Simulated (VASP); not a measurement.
# MgO (I4mm) in VASP: a series of runs

Runs on MgO. Level: PBE. Tasks: single point.

Program: VASP 6.6.1. These are calculated values, not measurements. Logs are shortened: lines on timing, memory, paths and dates and some standing lists are left out, and cuts for length are marked.

### Step 1. The cell of the first run

It takes space group I4mm (No. 107, tetragonal). Conventional cell: a = 3.059 Å, b = 3.059 Å, c = 4.325 Å, α = 90.00°, β = 90.00°, γ = 90.00°. Mg (site symmetry 4mm) has 6 O at 1.95 to 2.38 Å within 2.6 Å. O (site symmetry 4mm) has 6 Mg at 1.95 to 2.38 Å within 2.6 Å.

### Step 2. Single point, PBE (atoms displaced along a vibrational mode, the cell strained)

Input file INCAR:

```
ALGO = Normal
EDIFF = 1E-6
ENCUT = 840
GGA = PE
GGA_COMPAT = False
ISIF = 2
ISMEAR = 0
LASPH = True
LCHARG = False
LREAL = False
LWAVE = False
NBANDS = 15
NELM = 120
PREC = Accurate
SIGMA = 0.05
```

Input file KPOINTS:

```
k-points
0
Gamma
  10 10 10
```

Input file POSCAR:

```
MgO
1.0
    0.0000000000      2.1627432290      2.1627432290
    2.1627432290      0.0000000000      2.1627432290
    2.1627432290      2.1627432290      0.0000000000
Mg O
1 1
Direct
    0.0199592763      0.0199592763     -0.0199592763
    0.4696787168      0.4696787168      0.5303212832
```

Potentials or basis: VASP PAW PBE potentials, release 64 (Mg_sv, O).

Command:

```console
$ cat potpaw_PBE.64/Mg_sv/POTCAR potpaw_PBE.64/O/POTCAR > POTCAR
$ mpirun -np 1 vasp_std > vasp.out
```

OUTCAR:

```text
EDIFF = 1E-6
   ENCUT = 840
   GGA = PE
   ISIF = 2
   ISMEAR = 0
   LASPH = True
   LREAL = False
   NELM = 120
   PREC = Accurate

 ion  position               nearest neighbor table
   1  0.020  0.020  0.980-   2 1.95
   2  0.470  0.470  0.530-   1 1.95

  LATTYP: Found a face centered cubic cell.
 ALAT       =     4.3254864580

  Lattice vectors:

 A1 = (   0.0000000000,   2.1627432290,   2.1627432290)
 A2 = (   2.1627432290,   0.0000000000,   2.1627432290)
 A3 = (   2.1627432290,   2.1627432290,   0.0000000000)

Analysis of symmetry for initial positions (statically):
=====================================================================
 Subroutine PRICEL returns:
 Original cell was already a primitive cell.

 Routine SETGRP: Setting up the symmetry group for a
 face centered cubic supercell.

 Subroutine GETGRP returns: Found  8 space group operations
 (whereof  8 operations were pure point group operations)
 out of a pool of 48 trial point group operations.

The static configuration has the point symmetry C_4v.

Analysis of symmetry for dynamics (positions and initial velocities):
=====================================================================
 Subroutine PRICEL returns:
 Original cell was already a primitive cell.

 Routine SETGRP: Setting up the symmetry group for a
 face centered cubic supercell.

 Subroutine GETGRP returns: Found  8 space group operations
 (whereof  8 operations were pure point group operations)
 out of a pool of 48 trial point group operations.

The dynamic configuration has the point symmetry C_4v.

 Subroutine INISYM returns: Found  8 space group operations
 (whereof  8 operations are pure point group operations),
 and found     1 'primitive' translations

----------------------------------------------------------------------------------------

                                     Primitive cell

  volume of cell :      20.2323

  direct lattice vectors                    reciprocal lattice vectors
     0.000000000  2.162743229  2.162743229    -0.231187870  0.231187870  0.231187870
     2.162743229  0.000000000  2.162743229     0.231187870 -0.231187870  0.231187870
     2.162743229  2.162743229  0.000000000     0.231187870  0.231187870 -0.231187870

  length of vectors
     3.058580806  3.058580806  3.058580806     0.400429137  0.400429137  0.400429137

  position of ions in fractional coordinates (direct lattice)
     0.019959276  0.019959276  0.980040724
     0.469678717  0.469678717  0.530321283

  ion indices of the primitive-cell ions
   primitive index   ion index
                 1           1
                 2           2

----------------------------------------------------------------------------------------

 KPOINTS: k-points

Automatic generation of k-mesh.
 Grid dimensions read from file:
 generate k-points for:   10   10   10

 Generating k-lattice:

  Cartesian coordinates                     Fractional coordinates (reciprocal lattice)
    -0.023118787  0.023118787  0.023118787     0.100000000  0.000000000  0.000000000
     0.023118787 -0.023118787  0.023118787     0.000000000  0.100000000  0.000000000
     0.023118787  0.023118787 -0.023118787     0.000000000  0.000000000  0.100000000

  Length of vectors
     0.040042914  0.040042914  0.040042914

  Shift w.r.t. Gamma in fractional coordinates (k-lattice)
     0.000000000  0.000000000  0.000000000

 Subroutine IBZKPT returns following result:
 ===========================================

 Found    102 irreducible k-points:

 Following reciprocal coordinates:
            Coordinates               Weight
  0.000000  0.000000  0.000000      1.000000
  0.100000  0.000000  0.000000      8.000000
  0.200000  0.000000  0.000000      8.000000
  0.300000  0.000000  0.000000      8.000000
  0.400000  0.000000  0.000000      8.000000
  0.500000  0.000000  0.000000      4.000000
[... 16 lines left out ...]
 -0.100000  0.100000  0.000000      4.000000
  0.000000 -0.100000  0.100000      8.000000
 [... further k-points ...]
   k-points           NKPTS =    102   k-points in BZ     NKDIM =    102   number of bands    NBANDS=     15
   number of dos      NEDOS =    301   number of ions     NIONS =      2
   total plane-waves  NPLWV =  27000
   dimension x,y,z NGX =    30 NGY =   30 NGZ =   30
   dimension x,y,z NGXF=    60 NGYF=   60 NGZF=   60
   ions per type =               1   1
   NGX,Y,Z   is equivalent  to a cutoff of  16.31, 16.31, 16.31 a.u.
   NGXF,Y,Z  is equivalent  to a cutoff of  32.61, 32.61, 32.61 a.u.
 SYSTEM =  unknown system
   PREC   = accura    normal or accurate (medium, high low for compatibility)
   ISTART =      0    job   : 0-new  1-cont  2-samecut
   ICHARG =      2    charge: 1-file 2-atom 10-const
   ISPIN  =      1    spin polarized calculation?
   LNONCOLLINEAR =      F non collinear calculations
   LSORBIT =      F    spin-orbit coupling
   LASPH  =      T    aspherical Exc in radial PAW
   ENCUT  =  840.0 eV  61.74 Ry    7.86 a.u.   7.23  7.23  7.23*2*pi/ulx,y,z
   NELM   =    120;   NELMIN=  2; NELMDL= -5     # of ELM steps
   EDIFF  = 0.1E-05   stopping-criterion for ELM
   LREAL  =      F    real-space projection
   EDIFFG = 0.1E-04   stopping-criterion for IOM
   NSW    =      0    number of steps for IOM
   IBRION =     -1    ionic relax: 0-MD 1-quasi-New 2-CG
   NFREE  =      0    steps in history (QN), initial steepest desc. (CG)
   ISIF   =      2    stress and relaxation
   ISYM   =      2    0-nonsym 1-usesym 2-fastsym
   POTIM  = 0.5000    time-step for ionic-motion
   TEBEG  =    0.0;   TEEND  =   0.0 temperature during run
   PSTRESS=    0.0 pullay stress
   NELECT =      16.0000    total number of electrons
   NUPDOWN=      -1.0000    fix difference up-down
   EMIN   =  10.00;   EMAX   =-10.00  energy-range for DOS
   EFERMI =   0.00;   METHOD = LEGACY
   ISMEAR =     0;   SIGMA  =   0.05  broadening in eV -4-tet -1-fermi 0-gaus
   EFERMI_NEDOS =   21; number of points for ismear=-14 and -15
   IALGO  =     38    algorithm
   IMIX   =      4    mixing-type and parameters
     AMIX     =   0.40;   BMIX     =  1.00
     AMIX_MAG =   1.60;   BMIX_MAG =  1.00
  volume/ion in A,a.u.               =      10.12        68.27
  Fermi-wavevector in a.u.,A,eV,Ry     =   1.513909  2.860874 31.183485  2.291921
  Thomas-Fermi vector in A             =   2.623637
   LORBIT       =      0    0 simple, 1 ext, 2 COOP (PROOUT), +10 PAW based schemes
   GGA     = PE    functional components
   LHFCALC =     F    Hartree Fock is set to
   AEXX    =    0.0000 exact exchange contribution
   IVDW    =     0    specifies the selected vdW correction
   LEPSILON=     F    determine dielectric tensor
   LRPA    =     F    only Hartree local field effects (RPA)
 non-spin polarized calculation
 Gauss-broadening in eV      SIGMA  =   0.05
  energy-cutoff  :      840.00
  volume of cell :       20.23
 maximum number of plane-waves:      1139
 NGX is ok and might be reduce to    30

 number of electron      16.0000001 magnetization

 Free energy of the ion-electron system (eV)
  ---------------------------------------------------
  ext. energy  EPLUGINS =         0.00000000
  ---------------------------------------------------
  free energy    TOTEN  =       -11.76110389 eV

  energy without entropy =      -11.76110389  energy(sigma->0) =      -11.76110389

 E-fermi :   2.7057     XC(G=0): -10.9785

 val. band max:        2.3280954744   @ k =   0.0000   0.0000   0.0000
 cond. band min:       6.3295087377   @ k =   0.0000   0.0000   0.0000
 fundamental gap:      4.0014132633
 Fermi energy:         2.7057199894

 k-point     1 :       0.0000    0.0000    0.0000
  band No.  band energies     occupation
      1     -70.1375      2.00000
      2     -36.8718      2.00000
      3     -36.8718      2.00000
      4     -36.8695      2.00000
      5     -14.5216      2.00000
      6       2.2669      2.00000
      7       2.3281      2.00000
      8       2.3281      2.00000
      9       6.3295      0.00000
     10      17.7890      0.00000
     11      17.8711      0.00000
     12      17.8711      0.00000
     13      21.3285      0.00000
     14      23.1440      0.00000
     15      23.2158      0.00000

 k-point     2 :       0.1000    0.0000    0.0000
  band No.  band energies     occupation
      1     -70.1368      2.00000
      2     -36.8774      2.00000
      3     -36.8724      2.00000
      4     -36.8706      2.00000
      5     -14.4287      2.00000
      6       1.6675      2.00000
      7       2.2476      2.00000
      8       2.2729      2.00000
      9       6.9607      0.00000
     10      16.5271      0.00000
     11      18.0374      0.00000
     12      18.0650      0.00000
     13      22.2825      0.00000
     14      22.3646      0.00000
     15      22.9540      0.00000

 k-point     3 :       0.2000    0.0000    0.0000
  band No.  band energies     occupation
      1     -70.1353      2.00000
      2     -36.8932      2.00000
      3     -36.8742      2.00000
      4     -36.8724      2.00000
      5     -14.1751      2.00000
      6       0.4469      2.00000
      7       2.1061      2.00000
      8       2.1323      2.00000
      9       8.1604      0.00000
     10      14.9445      0.00000
     11      18.3432      0.00000
     12      18.3878      0.00000
     13      21.6198      0.00000
     14      21.7801      0.00000
     15      23.4874      0.00000
[... 343 lines left out ...]
 k-point    23 :      -0.1000    0.1000    0.0000
  band No.  band energies     occupation
      1     -70.1360      2.00000
      2     -36.8856      2.00000
      3     -36.8735      2.00000
      4     -36.8726      2.00000
      5     -14.2836      2.00000
      6       0.9895      2.00000
      7       2.0143      2.00000
      8       2.2389      2.00000
      9       7.7713      0.00000
     10      15.4442      0.00000
     11      17.9923      0.00000
     12      18.4457      0.00000
     13      20.9131      0.00000
     14      22.4504      0.00000
     15      24.3948      0.00000

 k-point    24 :       0.0000   -0.1000    0.1000
  band No.  band energies     occupation
      1     -70.1360      2.00000
      2     -36.8848      2.00000
      3     -36.8759      2.00000
      4     -36.8711      2.00000
      5     -14.2829      2.00000
      6       0.9980      2.00000
      7       2.0319      2.00000
      8       2.2175      2.00000
      9       7.7403      0.00000
     10      15.4807      0.00000
     11      17.9508      0.00000
     12      18.4883      0.00000
     13      21.1351      0.00000
     14      22.4464      0.00000
     15      24.0920      0.00000

 [... further k-points ...]
[... 5 lines left out ...]
  --------------------------------------------------------------------------------------
  -------------------------------------------------------------------------------------
  Total       -0.9298545     -0.9298545      0.7082349      0.0000000     -0.0000000     -0.0000000
  in kB      -73.6343910    -73.6343910     56.0845207      0.0000000     -0.0000000     -0.0000000
  external PRESSURE =     -30.3947538 kB  Pullay stress =       0.0000000 kB

 VOLUME and BASIS-vectors are now :
 -----------------------------------------------------------------------------
  energy-cutoff  :      840.00
  volume of cell :       20.23
      direct lattice vectors                 reciprocal lattice vectors
     0.000000000  2.162743229  2.162743229    -0.231187870  0.231187870  0.231187870
     2.162743229  0.000000000  2.162743229     0.231187870 -0.231187870  0.231187870
     2.162743229  2.162743229  0.000000000     0.231187870  0.231187870 -0.231187870

 POSITION                                       TOTAL-FORCE (eV/Angst)
 -----------------------------------------------------------------------------------
      2.16274      2.16274      0.08633         0.000000      0.000000     -1.132011
      2.16274      2.16274      2.03159         0.000000      0.000000      1.132011
 -----------------------------------------------------------------------------------
    total drift:                                0.000000      0.000000      0.000726

  FREE ENERGIE OF THE ION-ELECTRON SYSTEM (eV)
  ---------------------------------------------------
  free  energy   TOTEN  =       -11.7611038929 eV

  energy  without entropy=      -11.7611038929  energy(sigma->0) =      -11.76110389
```

Run time: 94 s. Hardware: 1 thread of Intel Xeon Platinum 8375C at 2.90GHz (Ice Lake), shared host; peak memory 0.2 GiB.

Results:

```
Free energy            : -11.7611 eV
Pressure               : -3.0 GPa
Largest force          : 1.132 eV/Å
Band gap on the k mesh : 4.00 eV
```

Forces on the atoms (eV/Å):
```
Mg   0.000  0.000 -1.132
O    0.000  0.000  1.132
```

Stress tensor (GPa, compression positive):
```
-7.36  0.00  0.00
 0.00 -7.36  0.00
 0.00  0.00  5.61
```

Levels at points of the mesh, in eV from the valence-band top:
| k point | band 5 | band 6 | band 7 | band 8 | band 9 | band 10 | band 11 | band 12 |
| --- | --- | --- | --- | --- | --- | --- | --- | --- |
| (0.00, 0.00, 0.00) | -16.85 | -0.06 | 0.00 | 0.00 | 4.00 | 15.46 | 15.54 | 15.54 |
| (0.50, 0.00, 0.00) | -15.75 | -4.24 | -0.57 | -0.54 | 7.45 | 11.58 | 15.52 | 15.68 |
| (0.50, 0.50, 0.00) | -15.55 | -3.67 | -1.21 | -1.21 | 8.93 | 9.06 | 12.34 | 17.88 |
| (0.00, 0.50, 0.50) | -15.54 | -3.71 | -1.24 | -1.22 | 9.00 | 9.16 | 12.33 | 17.77 |

Caveat: the cell differs from its parent crystal (atoms displaced along a vibrational mode, the cell strained); the stress differs along the axes, from -7 to 6 GPa; forces of over 1 eV/Å act on the atoms, so gaps and moduli don't describe the material at rest.

### Step 3. Single point, PBE (atoms displaced along a vibrational mode, the cell strained)

Input file INCAR:

```
PREC = Accurate
ENCUT = 840
EDIFF = 1E-6
ISMEAR = 0
SIGMA = 0.05
LREAL = F
LASPH = T
NELM = 120
ALGO = Normal
ISIF = 2
LWAVE = F
LCHARG = F
GGA = PE
NBANDS = 15
GGA_COMPAT = F
```

Input file KPOINTS:

```
Automatic mesh
0
Gamma
  10 10 10
```

Input file POSCAR:

```
MgO
1.0
    0.0000000000      2.1095627621      2.1095627621
    2.1095627621      0.0000000000      2.1095627621
    2.1095627621      2.1095627621      0.0000000000
Mg O
1 1
Direct
    0.0199592763      0.0199592763     -0.0199592763
    0.4696787168      0.4696787168      0.5303212832
```

Potentials or basis: VASP PAW PBE potentials, release 64 (Mg_sv, O).

Command:

```console
$ cat potpaw_PBE.64/Mg_sv/POTCAR potpaw_PBE.64/O/POTCAR > POTCAR
$ mpirun -np 1 vasp_std > vasp.out
```

Run time: 36 s. Hardware: 1 thread of AMD EPYC 7R13 (Zen 3), shared host; peak memory 0.16 GiB.

The run converged. Its results:

```yaml
Free_energy: -11.7351 eV
Pressure: 8.5 GPa
Largest_force: 1.538 eV/Å
Band_gap_on_the_k_mesh: 4.68 eV
```

Forces on the atoms (eV/Å):
```
Mg   0.000  0.000 -1.538
O    0.000  0.000  1.538
```

Stress tensor (GPa, compression positive):
```
 2.87  0.00  0.00
 0.00  2.87  0.00
 0.00  0.00 19.73
```

Levels at points of the mesh, in eV from the valence-band top:
```tsv
k point	band 5	band 6	band 7	band 8	band 9	band 10	band 11	band 12
(0.00, 0.00, 0.00)	-17.20	-0.05	0.00	0.00	4.68	15.90	16.00	16.00
(0.50, 0.00, 0.00)	-15.91	-4.54	-0.63	-0.61	7.91	12.39	16.27	16.43
(0.50, 0.50, 0.00)	-15.70	-3.94	-1.30	-1.30	9.17	9.67	13.12	18.99
(0.00, 0.50, 0.50)	-15.69	-3.99	-1.35	-1.31	9.30	9.75	13.10	18.86
```

Caveat: the cell differs from its parent crystal (atoms displaced along a vibrational mode, the cell strained); the stress differs along the axes, from 3 to 20 GPa; forces of over 1 eV/Å act on the atoms, so gaps and moduli don't describe the material at rest.
